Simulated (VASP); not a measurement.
# AlNi (Pm-3m) in VASP: settings compared, part 2 of 2

VASP 6.6.1. The steps go on from the part before.

## (3) Vibrations by perturbation theory, LDA, collinear spin, ferromagnetic start

The input, INCAR:

```
SYSTEM = AlNi
PREC = Accurate
ENCUT = 520
EDIFF = 1E-8
ISMEAR = -1
SIGMA = 0.05
LREAL = .FALSE.
LASPH = .TRUE.
NELM = 150
ALGO = Fast
ISIF = 2
LWAVE = .FALSE.
LCHARG = .FALSE.
ISPIN = 2
MAGMOM = 1 0
LORBIT = 11
LMAXMIX = 4
GGA = CA
IBRION = 8
NSW = 1
```

The input, KPOINTS:

```
regular mesh
0
G
  7 7 7
  0 0 0
```

The input, POSCAR:

```
AlNi
1.0
    2.8810000000      0.0000000000      0.0000000000
    0.0000000000      2.8810000000      0.0000000000
    0.0000000000      0.0000000000      2.8810000000
Ni Al
1 1
Direct
    0.5000000000      0.5000000000      0.5000000000
    0.0000000000      0.0000000000      0.0000000000
```

Potentials or basis: VASP PAW LDA potentials, release 64 (Ni, Al).

Command:

```
cat potpaw_LDA.64/Ni/POTCAR potpaw_LDA.64/Al/POTCAR > POTCAR
mpirun -np 1 vasp_std > vasp.out
```

OUTCAR:

```text
SYSTEM = AlNi
   PREC = Accurate
   ENCUT = 520
   EDIFF = 1E-8
   ISMEAR = -1
   LREAL = .FALSE.
   LASPH = .TRUE.
   NELM = 150
   ISIF = 2
   ISPIN = 2
   LORBIT = 11
   GGA = CA
   IBRION = 8
   NSW = 1

 ion  position               nearest neighbor table
   1  0.500  0.500  0.500-   2 2.50   2 2.50   2 2.50   2 2.50   2 2.50   2 2.50   2 2.50   2 2.50

   2  0.000  0.000  0.000-   1 2.50   1 2.50   1 2.50   1 2.50   1 2.50   1 2.50   1 2.50   1 2.50

  LATTYP: Found a simple cubic cell.
 ALAT       =     2.8810000000

  Lattice vectors:

 A1 = (   2.8810000000,   0.0000000000,   0.0000000000)
 A2 = (   0.0000000000,   2.8810000000,   0.0000000000)
 A3 = (   0.0000000000,   0.0000000000,   2.8810000000)

Analysis of symmetry for initial positions (statically):
=====================================================================
 Subroutine PRICEL returns:
 Original cell was already a primitive cell.

 Routine SETGRP: Setting up the symmetry group for a
 simple cubic supercell.

 Subroutine GETGRP returns: Found 48 space group operations
 (whereof 48 operations were pure point group operations)
 out of a pool of 48 trial point group operations.

The static configuration has the point symmetry O_h .

Analysis of symmetry for dynamics (positions and initial velocities):
=====================================================================
 Subroutine PRICEL returns:
 Original cell was already a primitive cell.

 Routine SETGRP: Setting up the symmetry group for a
 simple cubic supercell.

 Subroutine GETGRP returns: Found 48 space group operations
[... 774 lines left out ...]

[... ionic steps 5 to 6 ...]

--------------------------------------- Ionic step        7  -------------------------------------------

 Free energy of the ion-electron system (eV)
  ---------------------------------------------------
  ---------------------------------------------------
  free energy    TOTEN  =        -0.00544338 eV

  energy without entropy =       -0.00544338

------------------------ aborting loop because EDIFF is reached ----------------------------------------

 INTERNAL STRAIN TENSOR  FOR ION    2  DIRECTION 1   (eV/Angst):
 -----------------------------------------------------------------------------
    -0.04713  0.00000 -0.00000
    -0.00000  0.01648 -0.00000
    -0.00000 -0.00000  0.01648

 INTERNAL STRAIN TENSOR FOR ION    2 for displacements in x,y,z  (eV/Angst):
          X           Y           Z          XY          YZ          ZX
  --------------------------------------------------------------------------------
  x     0.00000     0.00000     0.00000     0.00000     0.00000     0.00000
  y     0.00000     0.00000     0.00000     0.00000     0.00000     0.00000
  z     0.00000     0.00000     0.00000     0.00000     0.00000     0.00000

 SECOND DERIVATIVES (NOT SYMMETRIZED)
 ------------------------------------
               1X          1Y          1Z          2X          2Y          2Z
  1X    -5.267555   -0.000000   -0.000000    5.267555    0.000000    0.000000
  1Y    -0.000000   -5.267555   -0.000000    0.000000    5.267555    0.000000
  1Z    -0.000000   -0.000000   -5.267555    0.000000    0.000000    5.267555
  2X     5.235845    0.000000   -0.000000   -5.235845   -0.000000    0.000000
  2Y     0.000000    5.235845   -0.000000   -0.000000   -5.235845    0.000000
  2Z    -0.000000   -0.000000    5.235845    0.000000    0.000000   -5.235845

 Eigenvectors and eigenvalues of the dynamical matrix
 ----------------------------------------------------

   1 f  =    8.328450 THz    52.329193 2PiTHz  277.807178 cm-1    34.443685 meV
             X         Y         Z           dx          dy          dz
      1.440500  1.440500  1.440500     0.562354    0.000000    0.000000
      0.000000  0.000000  0.000000    -0.826896    0.000000    0.000000
[... 21 lines left out ...]
   6 f/i=    0.011692 THz     0.073466 2PiTHz    0.390017 cm-1     0.048356 meV
             X         Y         Z           dx          dy          dz
      1.440500  1.440500  1.440500     0.000000    0.000000    0.826896
      0.000000  0.000000  0.000000     0.000000    0.000000    0.562354

--------------------------------------------------------------------------------------------------------

 ELASTIC MODULI CONTR FROM IONIC RELAXATION (kBar)
 Direction    XX          YY          ZZ          XY          YZ          ZX
 --------------------------------------------------------------------------------
 XX           0.0000      0.0000      0.0000      0.0000      0.0000      0.0000
 YY           0.0000      0.0000      0.0000      0.0000      0.0000      0.0000
 ZZ           0.0000      0.0000      0.0000      0.0000      0.0000      0.0000
 XY           0.0000      0.0000      0.0000      0.0000      0.0000      0.0000
 YZ           0.0000      0.0000      0.0000      0.0000      0.0000      0.0000
 ZX           0.0000      0.0000      0.0000      0.0000      0.0000      0.0000
 --------------------------------------------------------------------------------

 total charge

# of ion       s       p       d       tot
------------------------------------------
    1        0.481   0.513   8.501   9.495
    2        0.390   0.417   0.000   0.807
--------------------------------------------------
tot          0.870   0.930   8.501  10.301

 magnetization (x)

# of ion       s       p       d       tot
------------------------------------------
    1       -0.000  -0.000  -0.000  -0.000
    2        0.000   0.000   0.000   0.000
--------------------------------------------------
tot         -0.000  -0.000  -0.000  -0.000
```

OSZICAR:

```text
N       E                     dE             d eps       ncg     rms          rms(c)
DAV:   1     0.407401042830E+02    0.40740E+02   -0.60663E+03   896   0.131E+03
DAV:   2    -0.120006618056E+02   -0.52741E+02   -0.49420E+02   892   0.204E+02
DAV:   3    -0.134819144294E+02   -0.14813E+01   -0.14669E+01  1072   0.419E+01
DAV:   4    -0.135025810214E+02   -0.20667E-01   -0.20658E-01   964   0.439E+00
[... 42 lines left out ...]
RMM:   6    -0.544322350328E-02    0.10422E-05   -0.16748E-07  2693   0.386E-03    0.100E-03
RMM:   7    -0.544320507804E-02    0.18425E-07   -0.16582E-08  2582   0.192E-03    0.727E-04
RMM:   8    -0.544336612136E-02   -0.16104E-06   -0.63197E-09  3027   0.556E-04    0.242E-04
RMM:   9    -0.544338035627E-02   -0.14235E-07   -0.11189E-09  2984   0.188E-04    0.197E-05
RMM:  10    -0.544337602414E-02    0.43321E-08   -0.56478E-10  3051   0.839E-05    0.763E-06
 Linear response finished
```

It took 27 s on 1 thread of Intel Xeon 6975P-C (Granite Rapids), shared host; peak memory 0.18 GiB.

Results:

- Net moment: 0.00 μB per cell
- Valence electrons inside the program's atomic spheres: Ni 9.49; Al 0.81
- Highest phonon frequency at Γ, LO-TO splitting left out: 278 cm⁻¹

Phonon frequencies in cm⁻¹ (negative: imaginary):
```tsv
q point	frequencies
(0.000, 0.000, 0.000)	0 0 0 278 278 278
```

Caveat: the cell wasn't relaxed at this level first, which shifts response properties.

## (4) Elastic constants, PBEsol, collinear spin, ferromagnetic start

The input, INCAR:

```
ALGO = Fast
EDIFF = 1E-8
ENCUT = 600
GGA = PS
IBRION = 6
ISIF = 3
ISMEAR = -1
ISPIN = 2
LASPH = T
LCHARG = T
LMAXMIX = 4
LORBIT = 11
LREAL = F
LWAVE = F
MAGMOM = 1 0
NELM = 150
NFREE = 2
NSW = 1
POTIM = 0.015
PREC = Accurate
SIGMA = 0.05
```

The input, KPOINTS:

```
k-points
0
Gamma
  7 7 7
```

POSCAR is that of step 3.

Potentials or basis: VASP PAW PBE potentials, release 64 (Ni, Al).

Command:

```
cat potpaw_PBE.64/Ni/POTCAR potpaw_PBE.64/Al/POTCAR > POTCAR
mpirun -np 1 vasp_std > vasp.out
```

OUTCAR:

```text
EDIFF = 1E-8
   ENCUT = 600
   GGA = PS
   IBRION = 6
   ISIF = 3
   ISMEAR = -1
   ISPIN = 2
   LASPH = T
   LORBIT = 11
   LREAL = F
   NELM = 150
   NFREE = 2
   NSW = 1
   POTIM = 0.015
   PREC = Accurate

 ion  position               nearest neighbor table
[... 1869 lines left out ...]

 ELASTIC MODULI CONTR FROM IONIC RELAXATION (kBar)
 Direction    XX          YY          ZZ          XY          YZ          ZX
 --------------------------------------------------------------------------------
 XX           0.0000      0.0000      0.0000      0.0000      0.0000      0.0000
 YY           0.0000      0.0000      0.0000      0.0000      0.0000      0.0000
 ZZ           0.0000      0.0000      0.0000      0.0000      0.0000      0.0000
 XY           0.0000      0.0000      0.0000      0.0000      0.0000      0.0000
 YZ           0.0000      0.0000      0.0000      0.0000      0.0000      0.0000
 ZX           0.0000      0.0000      0.0000      0.0000      0.0000      0.0000
 --------------------------------------------------------------------------------

 TOTAL ELASTIC MODULI (kBar)
 Direction    XX          YY          ZZ          XY          YZ          ZX
 --------------------------------------------------------------------------------
 XX        2314.4221   1279.3950   1279.3950      0.0000      0.0000      0.0000
 YY        1279.3950   2314.4221   1279.3950      0.0000     -0.0000      0.0000
 ZZ        1279.3950   1279.3950   2314.4221      0.0000     -0.0000     -0.0000
 XY           0.0000      0.0000      0.0000   1034.9737      0.0000      0.0000
 YZ           0.0000     -0.0000     -0.0000      0.0000   1034.9737      0.0000
 ZX           0.0000      0.0000     -0.0000      0.0000      0.0000   1034.9737
 --------------------------------------------------------------------------------

 total charge

# of ion       s       p       d       tot
------------------------------------------
    1        0.480   0.517   8.484   9.481
    2        0.383   0.412   0.000   0.795
--------------------------------------------------
tot          0.863   0.928   8.484  10.275

 magnetization (x)

# of ion       s       p       d       tot
------------------------------------------
    1        0.000   0.000   0.000   0.000
    2        0.000  -0.000   0.000   0.000
--------------------------------------------------
tot          0.000   0.000   0.000   0.000
```

OSZICAR:

```text
N       E                     dE             d eps       ncg     rms          rms(c)
DAV:   1     0.410402276321E+02    0.41040E+02   -0.62550E+03   896   0.145E+03
DAV:   2    -0.115913998558E+02   -0.52632E+02   -0.49212E+02   889   0.210E+02
DAV:   3    -0.131392989374E+02   -0.15479E+01   -0.15296E+01  1055   0.436E+01
[... 242 lines left out ...]
RMM:   4    -0.115981225642E+02   -0.10875E-04   -0.11376E-04  1966   0.109E-01    0.231E-02
RMM:   5    -0.115981235928E+02   -0.10285E-05   -0.13194E-05  1922   0.349E-02    0.187E-02
RMM:   6    -0.115981240302E+02   -0.43745E-06   -0.17128E-06  1896   0.158E-02    0.684E-03
RMM:   7    -0.115981237317E+02    0.29847E-06   -0.73903E-07  1782   0.113E-02    0.231E-03
RMM:   8    -0.115981237516E+02   -0.19908E-07   -0.25244E-07  1736   0.420E-03    0.217E-03
RMM:   9    -0.115981237543E+02   -0.26266E-08   -0.28118E-08  1390   0.170E-03
  17 F= -.11598124E+02 E0= -.11595047E+02  d E =-.615310E-02  mag=    -0.0000
```

Run time: 3.4 min. Hardware: 1 thread of Intel Xeon 6975P-C (Granite Rapids), shared host; peak memory 0.24 GiB.

Results:

| Item | Value |
| --- | --- |
| Net moment | 0.00 μB per cell |
| Valence electrons inside the program's atomic spheres | Ni 9.48; Al 0.80 |
| Elastic constants C11, C12, C44 | 228, 125, 103 GPa |
| Voigt bulk modulus | 159 GPa |
| Highest phonon frequency at Γ, LO-TO splitting left out | 291 cm⁻¹ |

Phonon frequencies in cm⁻¹ (negative: imaginary):
```
              q point        frequencies
(0.000, 0.000, 0.000)  0 0 0 291 291 291
```

Elastic tensor in Voigt notation (GPa, in the Cartesian axes of the cell as first typed):
```
228 125 125   0   0   0
125 228 125   0   0   0
125 125 228   0   0   0
  0   0   0 103   0   0
  0   0   0   0 103   0
  0   0   0   0   0 103
```

Clamped-ion elastic tensor (GPa):
```
228 125 125   0   0   0
125 228 125   0   0   0
125 125 228   0   0   0
  0   0   0 103   0   0
  0   0   0   0 103   0
  0   0   0   0   0 103
```

Note on the elastic constants: the cell is under a tension of 3.2 GPa (a pressure of −3.2 GPa), the mean of the first three numbers on the first "in kB" line of OUTCAR. With IBRION = 6, VASP's tables follow a convention in which the nine constants of the upper-left block (C11, C12, …, C33) lack the cell's pressure, while stability, moduli and sound speeds follow from the slopes of stress against strain, which include it. So 3.2 GPa was taken from those nine, and the others, such as C44, are unchanged. That makes C11 228 GPa in place of 231, and the Voigt bulk modulus 159 GPa in place of 162. The table in the OUTCAR excerpt is as VASP printed it.

Caveat: the cell is under stress, which shifts elastic constants; the PAW data sets were made with another functional, which shifts forces and pressure a little.

## (5) Single point, PBEsol+U, collinear spin, ferromagnetic start

The input, INCAR:

```
  PREC = Accurate
  ENCUT = 520
  EDIFF = 1E-7
  ISMEAR = -1
  SIGMA = 0.05
  LREAL = F
  LASPH = T
  NELM = 150
  ALGO = Normal
  ISIF = 2
  LWAVE = F
  LCHARG = F
  ISPIN = 2
  MAGMOM = 1 0
  LORBIT = 11
  LMAXMIX = 4
  LDAU = T
  LDAUTYPE = 2
  LDAUL = 2 -1
  LDAUU = 2 0
  LDAUJ = 0 0
  LDAUPRINT = 1
  GGA = PS
  NBANDS = 18
```

The input, KPOINTS:

```
regular mesh
0
Gamma
  9 9 9
```

POSCAR is that of step 4.

Command:

```
cat potpaw_PBE.64/Ni/POTCAR potpaw_PBE.64/Al/POTCAR > POTCAR
mpirun -np 1 vasp_std > vasp.out
```

Wall time 10 s (1 thread of Intel Xeon 6975P-C (Granite Rapids), shared host); peak memory 0.16 GiB.

It converged, with:

```yaml
Free_energy: -10.3454 eV
Pressure: -5.7 GPa
Net_moment: 0.00 μB per cell
Valence_electrons_inside_the_program's_atomic_spheres: Ni 9.55; Al 0.79
```

Levels at points of the mesh, in eV from the Fermi level:
Spin up:
```csv
k point,band 3,band 4,band 5,band 6,band 7,band 8,band 9,band 10
"(0.00, 0.00, 0.00)",-3.37,-1.73,-1.73,-1.73,5.66,5.66,5.66,8.16
```
Spin down:
```
           k point  band 4  band 5  band 6  band 7  band 8  band 9
(0.00, 0.00, 0.00)   -1.73   -1.73   -1.73    5.66    5.66    5.66
```

Eigenvalues of the final occupation matrices:
| site | spin | trace | eigenvalues |
| --- | --- | --- | --- |
| site 1 d | 1 | 4.30 | 0.85 0.85 0.87 0.87 0.87 |
| site 1 d | 2 | 4.30 | 0.85 0.85 0.87 0.87 0.87 |

Caveat: the PAW data sets were made with another functional, which shifts forces and pressure a little; the U is typed as a test and isn't derived for this compound. The state reached can hang on the start; a lower one may exist.

## (6) Summary

```csv
task,level,potentials or basis,U,k mesh,cutoff (eV),smearing,ions in elastic constants,gap on the mesh (eV),pressure (GPa),moment (μB)
single point,PBEsol+U,"VASP PAW PBE potentials, release 64 (Ni, Al)",Ni d U = 7.0 eV,9 × 9 × 9,520,methfessel-paxton 0.2 eV,-,none,-12.2,0.00
vibrations by perturbation theory,LDA,"VASP PAW LDA potentials, release 64 (Ni, Al)",-,7 × 7 × 7,520,fermi-dirac 0.05 eV,-,-,-,0.00
elastic constants,PBEsol,"VASP PAW PBE potentials, release 64 (Ni, Al)",-,7 × 7 × 7,600,fermi-dirac 0.05 eV,relaxed,-,-,0.00
single point,PBEsol+U,"VASP PAW PBE potentials, release 64 (Ni, Al)",Ni d U = 2.0 eV,9 × 9 × 9,520,fermi-dirac 0.05 eV,-,none,-5.7,0.00
```

Alike in all rows: spin collinear, ferromagnetic start; cell as given.

Caveats: the PAW data sets were made with another functional, which shifts forces and pressure a little (some runs); the U is typed as a test and isn't derived for this compound (some runs); the cell wasn't relaxed at this level first, which shifts response properties (some runs); the cell is under stress, which shifts elastic constants (some runs).

Absolute energies hang on the potentials; compare differences alone.
